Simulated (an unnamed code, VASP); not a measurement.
# LiH3SO5: VASP beside the unnamed code

```
Li H S O
1.0
     8.77850    0.00000    0.00000
     0.00000    9.12970    0.00000
     0.00000    0.00000    5.27990
Li H S O
4 12 4 20
Cartesian
  7.3031 8.3752 1.7142
  1.4754 0.7545 4.3541
  5.8647 3.8104 4.3541
  2.9138 5.3193 1.7142
  0.9834 5.7830 3.8015
  7.7951 3.3467 1.1616
  3.4059 1.2182 1.1616
  5.3726 7.9115 3.8015
  0.2251 7.1242 3.1991
  8.5534 2.0055 0.5591
  4.1641 2.5594 0.5591
  4.6144 6.5703 3.1991
  8.0906 5.7882 3.6040
  0.6879 3.3415 0.9641
  5.0771 1.2233 0.9641
  3.7014 7.9064 3.6040
  6.8767 0.7427 4.4927
  1.9018 8.3870 1.8528
  6.2910 5.3075 1.8528
  2.4875 3.8222 4.4927
  6.3088 1.9877 3.9723
  2.4697 7.1420 1.3324
  6.8590 6.5526 1.3324
  1.9195 2.5771 3.9723
  6.6421 8.7345 3.5432
  2.1364 0.3952 0.9033
  6.5256 4.1696 0.9033
  2.2529 4.9601 3.5432
  6.2333 0.3876 0.5371
  2.5452 8.7421 3.1770
  6.9344 4.9525 3.1770
  1.8441 4.1772 0.5371
  8.3462 0.8675 4.7520
  0.4323 8.2622 2.1120
  4.8215 5.4323 2.1120
  3.9570 3.6974 4.7520
  8.9145 6.3645 3.8806
  -0.1360 2.7652 1.2407
  4.2532 1.7996 1.2407
  4.5253 7.3301 3.8806
```

Alike in both runs: functional PBE; k mesh 3 × 3 × 5; occupations fermi-dirac, width 0.02 eV; no spin polarisation.

The unnamed code relaxed the structure, and its values are those at the end. VASP's run is a single point on that final structure, the one shown.

|  | VASP | unnamed code |
| --- | --- | --- |
| version | VASP 6.6.1 | unnamed code |
| potentials or method | VASP PAW PBE potentials, release 64 (Li_sv, H, S, O) | plane-wave PAW, scalar-relativistic |
| plane-wave cutoff (eV) | 520 | 420 |
| valence electrons in the cell | 168 | 168 |

```tsv
	VASP	unnamed code	unnamed code less VASP
gap on the k mesh at the Fermi level (eV)	5.69	5.71	+0.016
rms of the force components (eV/Å)	0.075	0.007	-0.0681
```

The unnamed code's warnings: stress scf threshold loose.

Noted on VASP's run: the cutoff is under 1.25 times that of the potentials, so the pressure is a little rough.

Cost of the runs:

|  | VASP | unnamed code |
| --- | --- | --- |
| wall time | not given | 12 min |
| run on | 1 MPI rank | 1 thread |
| processor | AMD EPYC 7R13 (Zen 3) | Arm Neoverse V2 |
| GPUs | 1 NVIDIA H100 GPU | none |
| launch command | `mpirun -np 1 vasp_std > vasp.out` | `dft run input.yaml --threads 1 --pin off --max-ram 3072MiB --backend cpu --events-out ev --progress --plain --runs-dir out` |

Each time is that of a single run on a shared host, so it is rough. The unnamed code's time covers its whole relaxation, of 14 steps. The unnamed code was a development build.
